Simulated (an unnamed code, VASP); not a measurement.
GaN: VASP beside the unnamed code

```
Ga N
1.0
     3.20685    0.01005    0.02881
    -1.59472    2.78645   -0.01644
     0.04693   -0.00382    5.16525
Ga N
2 2
Direct
  0.31583 0.65333 0.99955
  0.63702 0.31704 0.49351
  0.36571 0.68462 0.38076
  0.68144 0.34500 0.87618
```

Change from the starting cell: all atoms moved at random (sigma 0.06 Å a component), cell strained at random (sigma 0.01).

Alike in both runs: task single point; functional PBE; k mesh 12 × 12 × 6; occupations gaussian, width 0.05 eV; no spin polarisation.

|  | VASP | unnamed code |
| --- | --- | --- |
| version | VASP 6.6.1 | unnamed code |
| potentials or method | VASP PAW PBE potentials, release 64 (Ga_d, N) | scalar-relativistic, plane waves, PAW |
| plane-wave cutoff (eV) | 520 | 420 |
| valence electrons in the cell | 36 | 36 |

VASP gave:

| Property | Result |
| --- | --- |
| gap on the k mesh at the Fermi level (eV) | 1.67 |
| least direct gap on the mesh (eV) | 1.67 |
| pressure (GPa) | 4.7 |
| traceless stress, the component that is largest in VASP (GPa) | -2.86 |
| rms of the force components (eV/Å) | 0.890 |

Problem. Estimate the unnamed code's values.

Solution. gap on the k mesh at the Fermi level (eV): 1.66; least direct gap on the mesh (eV): 1.66; pressure (GPa): 4.6; traceless stress, the component that is largest in VASP (GPa): -2.90; rms of the force components (eV/Å): 0.901.

Atom by atom the forces differ by 0.012 eV/Å (rms over components).

Cost of the runs:

|  | VASP | unnamed code |
| --- | --- | --- |
| wall time | not given | 6 s |
| run on | 1 core | 2 threads |
| processor | virtual AMD Turin | AMD EPYC 9R45 (Zen 5) |
| launch command | `mpirun -np 1 vasp_std > vasp.out` | `dft run input.yaml --threads 2 --pin off --max-ram 5120MiB --backend cpu --events-out ev --progress --plain --runs-dir out` |

Each run was timed once on a shared host, so it is rough. A run may also have computed things that aren't shown. The unnamed code was a development build.
